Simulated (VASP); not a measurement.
# ZrSe2 in VASP: single point with HSE06

Aim: the single point of ZrSe2 with HSE06.

Program: VASP 6.6.1. These are calculated values, not measurements. Logs are shortened: lines on timing, memory, paths and dates and some standing lists are left out, and cuts for length are marked.

**1. The cell of the first run**

The cell holds a slab with vacuum, 3 atoms: a = 3.817 Å, b = 3.817 Å, c = 26.560 Å, α = 90.00°, β = 90.00°, γ = 120.00°.

**2. Single point, HSE06**

Contents of POSCAR:

```
ZrSe2
1.0
    3.8171515683      0.0000000000      0.0000000000
   -1.9085757842      3.3057502282      0.0000000000
    0.0000000000      0.0000000000     26.5600000000
Se Zr
2 1
Direct
    0.3333333333      0.6666666667      0.2861904947
    0.6666666667      0.3333333333      0.4039383431
    0.0000000000      0.0000000000      0.3450838788
```

Contents of INCAR.step1:

```
SYSTEM = ZrSe2
ALGO = Normal ; DIPOL = 0.5 0.5 0.345
EDIFF = 1E-5 ; ENCUT = 400
GGA = PE ; GGA_COMPAT = .FALSE.
IDIPOL = 3 ; ISIF = 2
ISMEAR = 0 ; LASPH = .TRUE.
LCHARG = .FALSE. ; LDIPOL = .TRUE.
LREAL = .FALSE. ; LWAVE = .TRUE.
NBANDS = 19 ; NELM = 120
NELMDL = -8 ; PREC = Accurate
SIGMA = 0.04
```

Contents of INCAR.step2:

```
SYSTEM = ZrSe2
ALGO = Normal ; DIPOL = 0.5 0.5 0.345
EDIFF = 1E-6 ; ENCUT = 400
GGA = PE ; GGA_COMPAT = .FALSE.
HFSCREEN = 0.2079 ; IDIPOL = 3
ISIF = 2 ; ISMEAR = 0
ISTART = 1 ; LASPH = .TRUE.
LCHARG = .FALSE. ; LDIPOL = .TRUE.
LHFCALC = .TRUE. ; LREAL = .FALSE.
LWAVE = .FALSE. ; NBANDS = 19
NELM = 120 ; PREC = Accurate
PRECFOCK = Normal ; SIGMA = 0.04
```

Contents of KPOINTS:

```
k-points
0
G
  6 6 1
  0 0 0
```

Potentials or basis: VASP PAW PBE potentials, release 64 (Se, Zr_sv).

Launch:

```bash
> cat potpaw_PBE.64/Se/POTCAR potpaw_PBE.64/Zr_sv/POTCAR > POTCAR
> cp INCAR.step1 INCAR
> mpirun -np 1 vasp_std > vasp.out
> cp INCAR.step2 INCAR
> mpirun -np 1 vasp_std > vasp.out
```

OUTCAR:

```text
SYSTEM = ZrSe2
   EDIFF = 1E-6
   ENCUT = 400
   GGA = PE
   HFSCREEN = 0.2079
   ISIF = 2
   ISMEAR = 0
   ISTART = 1
   LASPH = .TRUE.
   LHFCALC = .TRUE.
   LREAL = .FALSE.
   NELM = 120
   PREC = Accurate
   PRECFOCK = Normal

 ion  position               nearest neighbor table
   1  0.333  0.667  0.286-   3 2.70   3 2.70   3 2.70
   2  0.667  0.333  0.404-   3 2.70   3 2.70   3 2.70
   3  0.000  0.000  0.345-   2 2.70   2 2.70   2 2.70   1 2.70   1 2.70   1 2.70

  LATTYP: Found a hexagonal cell.
 ALAT       =     3.8171515683
 C/A-ratio  =     6.9580679532

  Lattice vectors:

 A1 = (   3.8171515683,   0.0000000000,   0.0000000000)
 A2 = (  -1.9085757842,   3.3057502282,   0.0000000000)
 A3 = (   0.0000000000,   0.0000000000,  26.5600000000)

Analysis of symmetry for initial positions (statically):
=====================================================================
 Subroutine PRICEL returns:
 Original cell was already a primitive cell.

 Routine SETGRP: Setting up the symmetry group for a
 hexagonal supercell.

 Subroutine GETGRP returns: Found  6 space group operations
 (whereof  6 operations were pure point group operations)
 out of a pool of 24 trial point group operations.

The static configuration has the point symmetry C_3v.

Analysis of symmetry for dynamics (positions and initial velocities):
=====================================================================
 Subroutine PRICEL returns:
 Original cell was already a primitive cell.

 Routine SETGRP: Setting up the symmetry group for a
 hexagonal supercell.

 Subroutine GETGRP returns: Found  6 space group operations
 (whereof  6 operations were pure point group operations)
 out of a pool of 24 trial point group operations.

The dynamic configuration has the point symmetry C_3v.

 Subroutine INISYM returns: Found  6 space group operations
 (whereof  6 operations are pure point group operations),
 and found     1 'primitive' translations

----------------------------------------------------------------------------------------

                                     Primitive cell

  volume of cell :     335.1487

  direct lattice vectors                    reciprocal lattice vectors
     3.817151568  0.000000000  0.000000000     0.261975450  0.151251597  0.000000000
    -1.908575784  3.305750228  0.000000000     0.000000000  0.302503193  0.000000000
     0.000000000  0.000000000 26.560000000     0.000000000  0.000000000  0.037650602

  length of vectors
     3.817151568  3.817151568 26.560000000     0.302503193  0.302503193  0.037650602

[... 80 lines left out ...]
   EFERMI_NEDOS =   21; number of points for ismear=-14 and -15
   IALGO  =     38    algorithm
   IMIX   =      1    mixing-type and parameters
     AMIX     =   0.40;   BMIX     =  1.00
     AMIX_MAG =   1.60;   BMIX_MAG =  1.00
  volume/ion in A,a.u.               =     111.72       753.90
  Fermi-wavevector in a.u.,A,eV,Ry     =   0.679829  1.284690  6.288162  0.462167
  Thomas-Fermi vector in A             =   1.758141
   LORBIT       =      0    0 simple, 1 ext, 2 COOP (PROOUT), +10 PAW based schemes
   GGA     = PE    functional components
   LHFCALC =     T    Hartree Fock is set to
   PRECFOCK=normal    Normal, Fast or Accurate (Low or Medium for compatibility)
   ENCUT4O =  -1.0   cutoff for four orbital integrals eV
   NKREDX  =     1    reduce k-point grid by
   NKREDY  =     1    reduce k-point grid by
   NKREDZ  =     1    reduce k-point grid by
   AEXX    =    0.2500 exact exchange contribution
   HFSCREEN=    0.2079 screening length (either q_TF or 0.3 A-1)
   HFSCREENC=   0.2079 screening length for correlation (either q_TF or 0.3 A-1)
   ENCUTFOCK=  -1.0 apply spherical cutoff to Coloumb kernel
   IVDW    =     0    specifies the selected vdW correction
   LEPSILON=     F    determine dielectric tensor
   LRPA    =     F    only Hartree local field effects (RPA)
 non-spin polarized calculation
 Gauss-broadening in eV      SIGMA  =   0.04
  energy-cutoff  :      400.00
  volume of cell :      335.15
 maximum number of plane-waves:      6135
 NGX is ok and might be reduce to    28
  NGX = 20; NGY = 20; NGZ =140

 number of electron      24.0000001 magnetization

 dipolmoment           0.000000      0.000000     -0.000161 electrons x Angstroem

 Free energy of the ion-electron system (eV)
  ---------------------------------------------------
  ext. energy  EPLUGINS =         0.00000000
  ---------------------------------------------------
  free energy    TOTEN  =       -23.34186128 eV

  energy without entropy =      -23.34186128  energy(sigma->0) =      -23.34186128

 E-fermi :  -3.7332     XC(G=0):  -2.1203

 val. band max:       -3.9352983148   @ k =   0.0000   0.0000   0.0000
 cond. band min:      -2.6652297622   @ k =   0.5000   0.0000   0.0000
 fundamental gap:      1.2700685526
 Fermi energy:        -3.7332403795

 k-point     1 :       0.0000    0.0000    0.0000
  band No.  band energies     occupation
      1     -56.9182      2.00000
      2     -33.5539      2.00000
      3     -33.4267      2.00000
      4     -33.4267      2.00000
      5     -18.0656      2.00000
      6     -17.0327      2.00000
[... 131 lines left out ...]
      6     -16.8908      2.00000
[... 11 lines left out ...]
     18       4.4127      0.00000
     19       4.9068      0.00000

------------------------ aborting loop because EDIFF is reached ----------------------------------------

 vacuum level on the upper side and lower side of the slab       (xc-potential included)         0.000         0.002

  FORCE on cell =-STRESS in cart. coord.  units (eV):
  Direction    XX          YY          ZZ          XY          YZ          ZX
  --------------------------------------------------------------------------------------
  -------------------------------------------------------------------------------------
  Total       -0.6523386     -0.6523386     -0.5463403      0.0000000      0.0000000     -0.0000000
  in kB       -3.1185027     -3.1185027     -2.6117784      0.0000000      0.0000000     -0.0000000
  external PRESSURE =      -2.9495946 kB  Pullay stress =       0.0000000 kB

 VOLUME and BASIS-vectors are now :
 -----------------------------------------------------------------------------
  energy-cutoff  :      400.00
  volume of cell :      335.15
      direct lattice vectors                 reciprocal lattice vectors
     3.817151568  0.000000000  0.000000000     0.261975450  0.151251597  0.000000000
    -1.908575784  3.305750228  0.000000000     0.000000000  0.302503193  0.000000000
     0.000000000  0.000000000 26.560000000     0.000000000  0.000000000  0.037650602

 POSITION                                       TOTAL-FORCE (eV/Angst)
 -----------------------------------------------------------------------------------
     -0.00000      2.20383      7.60122         0.000000      0.000000      0.158517
      1.90858      1.10192     10.72860        -0.000000      0.000000     -0.150792
      0.00000      0.00000      9.16543        -0.000000     -0.000000     -0.007725
 -----------------------------------------------------------------------------------
    total drift:                                0.000000     -0.000000     -0.000221

  FREE ENERGIE OF THE ION-ELECTRON SYSTEM (eV)
  ---------------------------------------------------
  free  energy   TOTEN  =       -23.3418612850 eV

  energy  without entropy=      -23.3418612850  energy(sigma->0) =      -23.34186128

 vacuum level on the upper side and lower side of the slab         2.269         2.272
```

OSZICAR.step1:

```text
N       E                     dE             d eps       ncg     rms          rms(c)
DAV:   1     0.118444389297E+03    0.11844E+03   -0.91179E+03   354   0.747E+02
DAV:   2    -0.618916299639E+01   -0.12463E+03   -0.12353E+03   349   0.182E+02
DAV:   3    -0.210146185130E+02   -0.14825E+02   -0.14787E+02   489   0.516E+01
[... 15 lines left out ...]
DAV:  19    -0.195741269056E+02   -0.41536E-04   -0.31110E-06   285   0.586E-03    0.369E-03
DAV:  20    -0.195741612018E+02   -0.34296E-04   -0.14492E-06   272   0.351E-03    0.956E-04
DAV:  21    -0.195741854856E+02   -0.24284E-04   -0.77579E-07   261   0.232E-03    0.594E-04
DAV:  22    -0.195741971248E+02   -0.11639E-04   -0.44112E-07   243   0.172E-03    0.485E-04
DAV:  23    -0.195741996497E+02   -0.25250E-05   -0.56353E-08   227   0.714E-04
   1 F= -.19574200E+02 E0= -.19574200E+02  d E =-.376264E-24
```

Wall time 59 min (1 thread of Intel Xeon 8259CL, shared host); peak memory 0.5 GiB.

Results:

- Free energy: -23.3419 eV
- Largest force: 0.159 eV/Å
- Band gap on the k mesh: 1.27 eV (least direct gap 1.91 eV)

Forces on the atoms (eV/Å):
```
Se   0.000  0.000  0.159
Se   0.000  0.000 -0.151
Zr   0.000  0.000 -0.008
```

Levels at points of the mesh, in eV from the valence-band top:
| k point | band 10 | band 11 | band 12 | band 13 | band 14 | band 15 |
| --- | --- | --- | --- | --- | --- | --- |
| (0.00, 0.00, 0.00) | -1.10 | 0.00 | 0.00 | 1.91 | 1.91 | 2.67 |
| (0.50, 0.00, 0.00) | -2.67 | -1.59 | -1.21 | 1.27 | 3.54 | 3.91 |

Caveat: the PAW data sets were made with another functional, which shifts forces and pressure a little.
